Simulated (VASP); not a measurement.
# Co (P6_3/mmc) in VASP: a series of runs

The runs below take Co through single point, with PBE.

All numbers are computed with VASP 6.6.1; they aren't measurements. Logs are shortened: lines on timing, memory, paths and dates and some standing lists are left out, and cuts for length are marked.

## (1) The cell of the first run

The structure is hexagonal, space group P6_3/mmc (No. 194). Conventional cell: a = 2.494 Å, b = 2.494 Å, c = 4.028 Å, α = 90.00°, β = 90.00°, γ = 120.00°. Within 3.3 Å of Co (site symmetry -6m2) lie 12 Co at 2.48 to 2.49 Å.

## (2) Single point, PBE, collinear spin, ferromagnetic start

Contents of INCAR:

```
SYSTEM = Co
ALGO     = Normal         ! electronic algorithm
EDIFF    = 1E-6           ! SCF threshold, eV
ENCUT    = 690            ! plane-wave cutoff, eV
GGA      = PE             ! functional
GGA_COMPAT= .False.      
ISIF     = 2              ! what is computed and relaxed
ISMEAR   = -1             ! smearing method
ISPIN    = 2              ! spin polarisation
LASPH    = .True.         ! aspherical terms in the spheres
LCHARG   = .False.        ! write CHGCAR
LMAXMIX  = 4              ! l up to which the mixer works
LORBIT   = 11             ! projections on sites
LREAL    = .False.        ! projectors in reciprocal space
LWAVE    = .False.        ! write WAVECAR
MAGMOM   = 1.69 1.69      ! initial moments
NBANDS   = 28             ! bands
NELM     = 200            ! most SCF steps
PREC     = Accurate       ! precision mode
SIGMA    = 0.05           ! smearing width, eV
```

Contents of KPOINTS:

```
k-points
0
Gamma
  4 4 2
  0 0 0
```

Contents of POSCAR:

```
Co
1.0
    2.4935221926      0.0000000000      0.0000000000
   -1.2467610963      2.1594535637      0.0000000000
    0.0000000000      0.0000000000      4.0277844638
Co
2
Direct
    0.3333333333      0.6666666667      0.2500000000
    0.6666666667      0.3333333333      0.7500000000
```

Potentials or basis: VASP PAW PBE potentials, release 64 (Co_sv).

Command:

```console
> cat potpaw_PBE.64/Co_sv/POTCAR > POTCAR
> mpirun -np 1 vasp_std > vasp.out
```

OUTCAR:

```text
SYSTEM = Co
   EDIFF = 1E-6
   ENCUT = 690
   GGA = PE
   ISIF = 2
   ISMEAR = -1
   ISPIN = 2
   LASPH = .True.
   LORBIT = 11
   LREAL = .False.
   NELM = 200
   PREC = Accurate

 ion  position               nearest neighbor table
   1  0.333  0.667  0.250-   2 2.48   2 2.48   2 2.48   2 2.48   2 2.48   2 2.48
   2  0.667  0.333  0.750-   1 2.48   1 2.48   1 2.48   1 2.48   1 2.48   1 2.48

  LATTYP: Found a hexagonal cell.
 ALAT       =     2.4935221926
 C/A-ratio  =     1.6152992244

  Lattice vectors:

 A1 = (   2.4935221926,   0.0000000000,   0.0000000000)
 A2 = (  -1.2467610963,   2.1594535637,   0.0000000000)
 A3 = (   0.0000000000,   0.0000000000,   4.0277844638)

Analysis of symmetry for initial positions (statically):
=====================================================================
 Subroutine PRICEL returns:
 Original cell was already a primitive cell.

 Routine SETGRP: Setting up the symmetry group for a
 hexagonal supercell.

 Subroutine GETGRP returns: Found 24 space group operations
 (whereof 12 operations were pure point group operations)
 out of a pool of 24 trial point group operations.

The static configuration has the point symmetry D_3d.
 The point group associated with its full space group is D_6h.

Analysis of symmetry for dynamics (positions and initial velocities):
=====================================================================
 Subroutine PRICEL returns:
 Original cell was already a primitive cell.

 Routine SETGRP: Setting up the symmetry group for a
 hexagonal supercell.

 Subroutine GETGRP returns: Found 24 space group operations
 (whereof 12 operations were pure point group operations)
 out of a pool of 24 trial point group operations.

The dynamic configuration has the point symmetry D_3d.
 The point group associated with its full space group is D_6h.

Analysis of structural, dynamic, and magnetic symmetry:
=====================================================================
 Subroutine PRICEL returns:
 Original cell was already a primitive cell.

 Routine SETGRP: Setting up the symmetry group for a
 hexagonal supercell.

 Subroutine GETGRP returns: Found 24 space group operations
 (whereof 12 operations were pure point group operations)
 out of a pool of 24 trial point group operations.

The overall configuration has the point symmetry D_3d.
 The point group associated with its full space group is D_6h.

 Subroutine INISYM returns: Found 24 space group operations
 (whereof 12 operations are pure point group operations),
 and found     1 'primitive' translations

----------------------------------------------------------------------------------------

                                     Primitive cell

  volume of cell :      21.6882

  direct lattice vectors                    reciprocal lattice vectors
     2.493522193  0.000000000  0.000000000     0.401039142  0.231540056  0.000000000
    -1.246761096  2.159453564  0.000000000     0.000000000  0.463080113  0.000000000
     0.000000000  0.000000000  4.027784464     0.000000000  0.000000000  0.248275450

  length of vectors
     2.493522193  2.493522193  4.027784464     0.463080113  0.463080113  0.248275450

  position of ions in fractional coordinates (direct lattice)
     0.333333333  0.666666667  0.250000000
     0.666666667  0.333333333  0.750000000

  ion indices of the primitive-cell ions
   primitive index   ion index
                 1           1
                 2           2

----------------------------------------------------------------------------------------

 KPOINTS: k-points

Automatic generation of k-mesh.
 Grid dimensions read from file:
 generate k-points for:    4    4    2

 Generating k-lattice:

  Cartesian coordinates                     Fractional coordinates (reciprocal lattice)
     0.100259785  0.057885014  0.000000000     0.250000000  0.000000000  0.000000000
     0.000000000  0.115770028  0.000000000     0.000000000  0.250000000  0.000000000
     0.000000000  0.000000000  0.124137725     0.000000000  0.000000000  0.500000000

  Length of vectors
     0.115770028  0.115770028  0.124137725

  Shift w.r.t. Gamma in fractional coordinates (k-lattice)
     0.000000000  0.000000000  0.000000000

 Subroutine IBZKPT returns following result:
 ===========================================

 Found      8 irreducible k-points:

 Following reciprocal coordinates:
            Coordinates               Weight
  0.000000  0.000000  0.000000      1.000000
  0.250000  0.000000  0.000000      6.000000
  0.500000  0.000000  0.000000      3.000000
  0.250000  0.250000  0.000000      6.000000
  0.000000  0.000000  0.500000      1.000000
  0.250000  0.000000  0.500000      6.000000
  0.500000  0.000000  0.500000      3.000000
  0.250000  0.250000  0.500000      6.000000
   k-points           NKPTS =      8   k-points in BZ     NKDIM =      8   number of bands    NBANDS=     28
   number of dos      NEDOS =    301   number of ions     NIONS =      2
   total plane-waves  NPLWV =  20736
   dimension x,y,z NGX =    24 NGY =   24 NGZ =   36
   dimension x,y,z NGXF=    48 NGYF=   48 NGZF=   72
   ions per type =               2
   NGX,Y,Z   is equivalent  to a cutoff of  16.00, 16.00, 14.86 a.u.
   NGXF,Y,Z  is equivalent  to a cutoff of  32.00, 32.00, 29.72 a.u.
 SYSTEM =  Co
   PREC   = accura    normal or accurate (medium, high low for compatibility)
   ISTART =      0    job   : 0-new  1-cont  2-samecut
   ICHARG =      2    charge: 1-file 2-atom 10-const
   ISPIN  =      2    spin polarized calculation?
   LNONCOLLINEAR =      F non collinear calculations
   LSORBIT =      F    spin-orbit coupling
   LASPH  =      T    aspherical Exc in radial PAW
   ENCUT  =  690.0 eV  50.71 Ry    7.12 a.u.   5.34  5.34  8.63*2*pi/ulx,y,z
   NELM   =    200;   NELMIN=  2; NELMDL= -5     # of ELM steps
   EDIFF  = 0.1E-05   stopping-criterion for ELM
   LREAL  =      F    real-space projection
   EDIFFG = 0.1E-04   stopping-criterion for IOM
   NSW    =      0    number of steps for IOM
   IBRION =     -1    ionic relax: 0-MD 1-quasi-New 2-CG
   NFREE  =      0    steps in history (QN), initial steepest desc. (CG)
   ISIF   =      2    stress and relaxation
   ISYM   =      2    0-nonsym 1-usesym 2-fastsym
   POTIM  = 0.5000    time-step for ionic-motion
   TEBEG  =    0.0;   TEEND  =   0.0 temperature during run
   PSTRESS=    0.0 pullay stress
   NELECT =      34.0000    total number of electrons
   NUPDOWN=      -1.0000    fix difference up-down
   EMIN   =  10.00;   EMAX   =-10.00  energy-range for DOS
   EFERMI =   0.00;   METHOD = LEGACY
   ISMEAR =    -1;   SIGMA  =   0.05  broadening in eV -4-tet -1-fermi 0-gaus
   EFERMI_NEDOS =   21; number of points for ismear=-14 and -15
   IALGO  =     38    algorithm
   IMIX   =      4    mixing-type and parameters
     AMIX     =   0.40;   BMIX     =  1.00
     AMIX_MAG =   1.60;   BMIX_MAG =  1.00
  volume/ion in A,a.u.               =      10.84        73.18
  Fermi-wavevector in a.u.,A,eV,Ry     =   1.901779  3.593841 49.209048  3.616763
  Thomas-Fermi vector in A             =   2.940586
   LORBIT       =     11    0 simple, 1 ext, 2 COOP (PROOUT), +10 PAW based schemes
   GGA     = PE    functional components
   LHFCALC =     F    Hartree Fock is set to
   AEXX    =    0.0000 exact exchange contribution
   IVDW    =     0    specifies the selected vdW correction
   LEPSILON=     F    determine dielectric tensor
   LRPA    =     F    only Hartree local field effects (RPA)
 spin polarized calculation
  energy-cutoff  :      690.00
  volume of cell :       21.69
 maximum number of plane-waves:       905
 NGX is ok and might be reduce to    24
   NGX = 11   NGY = 11   NGZ = 17

 number of electron      34.0000012 magnetization       3.3732081

 Free energy of the ion-electron system (eV)
  ---------------------------------------------------
  ext. energy  EPLUGINS =         0.00000000
  ---------------------------------------------------
  free energy    TOTEN  =       -14.21010391 eV

  energy without entropy =      -14.19419098  energy(sigma->0) =      -14.20214744

 E-fermi :  12.0456     XC(G=0): -13.8975

 val. band max:       11.9487577271   @ k =   0.0000   0.0000   0.0000
 cond. band min:      12.0584096557   @ k =   0.5000   0.0000   0.5000
 fundamental gap:      0.1096519286
 Fermi energy:        12.0456119523

 spin component 1

 k-point     1 :       0.0000    0.0000    0.0000
  band No.  band energies     occupation
      1     -83.9950      1.00000
      2     -83.9379      1.00000
      3     -47.3764      1.00000
      4     -47.1172      1.00000
      5     -47.1172      1.00000
      6     -47.0684      1.00000
[... 20 lines left out ...]
     27      37.6439      0.00000
     28      37.6439      0.00000
[... 187 lines left out ...]
 k-point     8 :       0.2500    0.2500    0.5000
  band No.  band energies     occupation
      1     -83.9319      1.00000
      2     -83.9319      1.00000
      3     -47.3290      1.00000
      4     -47.3290      1.00000
      5     -47.2112      1.00000
      6     -47.2112      1.00000
[... 20 lines left out ...]
     27      38.7057      0.00000
     28      38.7057      0.00000
 Fermi energy:        12.0456119523

 spin component 2

 k-point     1 :       0.0000    0.0000    0.0000
  band No.  band energies     occupation
      1     -81.8812      1.00000
      2     -81.8200      1.00000
      3     -45.2959      1.00000
      4     -45.0699      1.00000
      5     -45.0699      1.00000
      6     -45.0175      1.00000
[... 20 lines left out ...]
     27      38.0373      0.00000
     28      38.0373      0.00000
[... 187 lines left out ...]
 k-point     8 :       0.2500    0.2500    0.5000
  band No.  band energies     occupation
      1     -81.8134      1.00000
      2     -81.8134      1.00000
      3     -45.2898      1.00000
      4     -45.2898      1.00000
      5     -45.1677      1.00000
      6     -45.1677      1.00000
[... 20 lines left out ...]
     27      38.8862      0.00000
     28      38.8862      0.00000

------------------------ aborting loop because EDIFF is reached ----------------------------------------

  FORCE on cell =-STRESS in cart. coord.  units (eV):
  Direction    XX          YY          ZZ          XY          YZ          ZX
  --------------------------------------------------------------------------------------
  -------------------------------------------------------------------------------------
  Total       -0.1876489     -0.1876489      0.5430610      0.0000000      0.0000000     -0.0000000
  in kB      -13.8622390    -13.8622390     40.1176869      0.0000000      0.0000000     -0.0000000
  external PRESSURE =       4.1310697 kB  Pullay stress =       0.0000000 kB

 VOLUME and BASIS-vectors are now :
 -----------------------------------------------------------------------------
  energy-cutoff  :      690.00
  volume of cell :       21.69
      direct lattice vectors                 reciprocal lattice vectors
     2.493522193  0.000000000  0.000000000     0.401039142  0.231540056  0.000000000
    -1.246761096  2.159453564  0.000000000     0.000000000  0.463080113  0.000000000
     0.000000000  0.000000000  4.027784464     0.000000000  0.000000000  0.248275450

 POSITION                                       TOTAL-FORCE (eV/Angst)
 -----------------------------------------------------------------------------------
     -0.00000      1.43964      1.00695        -0.000000      0.000000      0.000000
      1.24676      0.71982      3.02084         0.000000     -0.000000      0.000000
 -----------------------------------------------------------------------------------
    total drift:                               -0.000000      0.000000     -0.000000

  FREE ENERGIE OF THE ION-ELECTRON SYSTEM (eV)
  ---------------------------------------------------
  free  energy   TOTEN  =       -14.2101039078 eV

  energy  without entropy=      -14.1941909751  energy(sigma->0) =      -14.20214744

 total charge

# of ion       s       p       d       tot
------------------------------------------
    1        2.248   6.115   6.707  15.069
    2        2.248   6.115   6.707  15.069
--------------------------------------------------
tot          4.496  12.229  13.414  30.139

 magnetization (x)

# of ion       s       p       d       tot
------------------------------------------
    1       -0.002  -0.008   1.741   1.731
    2       -0.002  -0.008   1.741   1.731
--------------------------------------------------
tot         -0.005  -0.015   3.482   3.461
```

It took 9.5 s on 1 thread of Intel Xeon 6975P-C (Granite Rapids), shared host; peak memory 0.16 GiB.

What came out:

| Quantity | Value |
| --- | --- |
| Free energy | -14.2101 eV |
| Pressure | 0.4 GPa |
| Net moment | 3.37 μB per cell |
| Site moments | Co +1.73 μB |
| Valence electrons inside the program's atomic spheres | Co 15.07 |

Levels at points of the mesh, in eV from the Fermi level:
Spin up:
```csv
k point,band 15,band 16,band 17,band 18,band 19,band 20,band 21,band 22
"(0.00, 0.00, 0.00)",-2.27,-1.87,-1.87,-0.75,-0.75,-0.20,6.30,21.75
"(0.50, 0.00, 0.00)",-2.21,-0.68,-0.53,-0.52,1.25,3.25,9.61,10.23
"(0.00, 0.00, 0.50)",-2.65,-2.65,-1.07,-1.07,-1.07,-1.07,14.93,14.93
"(0.50, 0.00, 0.50)",-1.08,-1.08,-0.59,-0.59,1.50,1.50,7.21,7.21
```
Spin down:
| k point | band 13 | band 14 | band 15 | band 16 | band 17 | band 18 |
| --- | --- | --- | --- | --- | --- | --- |
| (0.00, 0.00, 0.00) | -0.82 | -0.54 | -0.54 | -0.18 | -0.10 | -0.10 |
| (0.50, 0.00, 0.00) | -1.05 | -0.98 | -0.49 | 1.26 | 1.41 | 1.43 |
| (0.00, 0.00, 0.50) | -0.98 | -0.98 | -0.98 | -0.98 | 0.80 | 0.80 |
| (0.50, 0.00, 0.50) | 0.01 | 0.01 | 0.31 | 0.31 | 1.36 | 1.36 |

Caveat: the k points lie up to 0.78 Å⁻¹ apart.

## (3) Single point, PBE

This run uses another cell than the first one, of 10.37 Å³/atom.

Contents of INCAR:

```
SYSTEM = Co
ALGO = Normal
EDIFF = 1E-6
ENCUT = 690
GGA = PE
GGA_COMPAT = .False.
ISIF = 2
ISMEAR = -1
LASPH = .True.
LCHARG = .False.
LREAL = .False.
LWAVE = .False.
NBANDS = 24
NELM = 120
PREC = Accurate
SIGMA = 0.1
```

Contents of KPOINTS:

```
k-points
0
Gamma
  2 2 2
  0 0 0
```

Contents of POSCAR:

```
Co
1.0
    2.4583936733      0.0000000000      0.0000000000
   -1.2291968366      2.1290313736      0.0000000000
    0.0000000000      0.0000000000      3.9606917934
Co
2
Direct
    0.3333333333      0.6666666667      0.2500000000
    0.6666666667      0.3333333333      0.7500000000
```

Potentials or basis: VASP PAW PBE potentials, release 64 (Co_sv).

Command:

```console
> cat potpaw_PBE.64/Co_sv/POTCAR > POTCAR
> mpirun -np 1 vasp_std > vasp.out
```

It took 5 s on 1 thread of Intel Xeon Platinum 8488C (Sapphire Rapids), shared host; peak memory 0.14 GiB.

The run converged. Its results:

| Property | Result |
| --- | --- |
| Free energy | -11.8447 eV |
| Pressure | 13.3 GPa |
| Band gap on the k mesh | zero (bands 17 and 18 overlap by 0.37 eV) |

Stress tensor (GPa, compression positive):
```
13.93  0.00  0.00
 0.00 13.93  0.00
 0.00  0.00 12.10
```

Levels at points of the mesh, in eV from the Fermi level:
```tsv
k point	band 15	band 16	band 17	band 18	band 19	band 20
(0.00, 0.00, 0.00)	-1.83	-1.12	-1.12	-0.23	0.14	0.14
(0.50, 0.00, 0.00)	-1.50	-0.06	0.11	0.41	1.83	3.77
(0.00, 0.00, 0.50)	-2.25	-2.25	-0.26	-0.26	-0.26	-0.26
(0.50, 0.00, 0.50)	-0.38	-0.38	0.05	0.05	1.68	1.68
```

Caveat: the k points lie up to 1.48 Å⁻¹ apart, too coarse for converged energies, forces and pressures; the run has no spin polarisation. Spin polarisation is off, so any magnetic state and its effect on volume and gap are missing.

## (4) Single point, PBE, collinear spin, ferromagnetic start

Contents of INCAR:

```
  ALGO = Normal
  EDIFF = 1E-6
  ENCUT = 690
  GGA = PE
  GGA_COMPAT = F
  ISIF = 2
  ISMEAR = -1
  ISPIN = 2
  LASPH = T
  LCHARG = F
  LMAXMIX = 4
  LORBIT = 11
  LREAL = F
  LWAVE = F
  MAGMOM = 1.69 1.69
  NBANDS = 28
  NELM = 200
  PREC = Accurate
  SIGMA = 0.05
```

Contents of KPOINTS:

```
k-points
0
Gamma
  2 2 1
```

Contents of POSCAR:

```
Co
1.0
    2.4935221926      0.0000000000      0.0000000000
   -1.2467610963      2.1594535637      0.0000000000
    0.0000000000      0.0000000000      4.0277844638
Co
2
Direct
    0.3333333333      0.6666666667      0.2500000000
    0.6666666667      0.3333333333      0.7500000000
```

Command:

```console
> cat potpaw_PBE.64/Co_sv/POTCAR > POTCAR
> mpirun -np 1 vasp_std > vasp.out
```

It took 5.7 s on 1 thread of AMD EPYC 9R45 (Zen 5), shared host; peak memory 0.12 GiB.

The run converged. Its results:

- Free energy: -13.5817 eV
- Pressure: -1.9 GPa
- Net moment: 2.57 μB per cell
- Site moments: Co +1.48 μB
- Valence electrons inside the program's atomic spheres: Co 15.08

Stress tensor (GPa, compression positive):
```
 1.53  0.00  0.00
 0.00  1.53  0.00
 0.00  0.00 -8.86
```

Levels at points of the mesh, in eV from the Fermi level:
Spin up:
| k point | band 16 | band 17 | band 18 | band 19 | band 20 | band 21 |
| --- | --- | --- | --- | --- | --- | --- |
| (0.00, 0.00, 0.00) | -1.76 | -1.76 | -0.65 | -0.65 | 0.09 | 6.50 |
| (0.50, 0.00, 0.00) | -0.75 | -0.60 | -0.42 | 1.44 | 3.37 | 9.88 |
Spin down:
```tsv
k point	band 14	band 15	band 16	band 17	band 18	band 19
(0.00, 0.00, 0.00)	-0.68	-0.68	-0.44	-0.13	-0.13	1.12
(0.50, 0.00, 0.00)	-1.05	-0.82	1.14	1.31	1.39	2.32
```

Caveat: the k points lie up to 1.56 Å⁻¹ apart, too coarse for converged energies, forces and pressures.

(Continued in part 2 of 2.)

The gap in the log of VASP goes by the Fermi energy; the results here count the filled bands.